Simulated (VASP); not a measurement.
Input of a VASP 6.6.1 run:

Contents of INCAR:

```
SYSTEM = AlN
PREC = Accurate
ENCUT = 600
EDIFF = 1E-8
ISMEAR = 0
SIGMA = 0.01
LREAL = .False.
LASPH = .True.
NELM = 120
ALGO = Normal
ISIF = 2
LWAVE = .False.
LCHARG = .False.
GGA = PE
IBRION = 8
NSW = 1
GGA_COMPAT = .False.
```

File KPOINTS:

```
regular mesh
0
Gamma
  8 8 4
  0 0 0
```

The input POSCAR:

```
AlN
1.0
    3.1297804201      0.0000000000      0.0000000000
   -1.5648902101      2.7104693521      0.0000000000
    0.0000000000      0.0000000000      5.0171654391
Al N
2 2
Direct
    0.3333333333      0.6666666667      0.0002284216
    0.6666666667      0.3333333333      0.5002284216
    0.3333333333      0.6666666667      0.3817715784
    0.6666666667      0.3333333333      0.8817715784
```

Potentials or basis: VASP PAW PBE potentials, release 64 (Al, N).

Command:

```sh
$ cat potpaw_PBE.64/Al/POTCAR potpaw_PBE.64/N/POTCAR > POTCAR
$ mpirun -np 1 vasp_std > vasp.out
```

**Question.** Estimate the highest phonon frequency at Γ, LO-TO splitting left out.

**Answer.** 708 cm⁻¹.

Phonon frequencies in cm⁻¹ (negative: imaginary):
```csv
q point,frequencies
"(0.000, 0.000, 0.000)",0 0 0 237 237 536 595 637 637 650 650 708
```

The PBE phonon run behind this took 4.4 min (wall time) on one MPI rank of Intel Xeon Platinum 8259CL (Skylake/Cascade Lake). The host was shared, so the time is rough.
